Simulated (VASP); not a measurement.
Hg, 2 atoms in the cell. It takes space group Fd-3m (No. 227, cubic). The conventional cell has a = 6.631 Å, b = 6.631 Å, c = 6.631 Å, α = 90.00°, β = 90.00°, γ = 90.00°. Hg (site symmetry -43m) has 4 Hg at 2.87 Å within 3.8 Å. 

| Property | Result |
| --- | --- |
| Program | VASP 6.6.1 |
| Task | single point |
| Functional | PBEsol |
| Potentials or basis | VASP PAW PBE potentials, release 64 (Hg) |
| Cutoff | 500 eV |
| k mesh | 9 × 9 × 9 |
| Occupations | fermi-dirac, width 0.1 eV |
| Spin | no spin polarisation |
| Dipole correction | no |
| Further INCAR settings | ALGO = Normal; EDIFF = 1e-06; NBANDS = 19 |

Potentials or basis: VASP PAW PBE potentials, release 64 (Hg).

Launch:

```console
$ cat potpaw_PBE.64/Hg/POTCAR > POTCAR
$ mpirun -np 1 vasp_std > vasp.out
```

Hardware: 1 thread of Intel Xeon 8481C (shared host).

**Question.** Estimate the wall time of this run.

**Answer.** Wall time 17 s on 1 thread of Intel Xeon 8481C, with other jobs on the host, peak memory 0.22 GiB. Counts: scf iterations 11, k points 35.
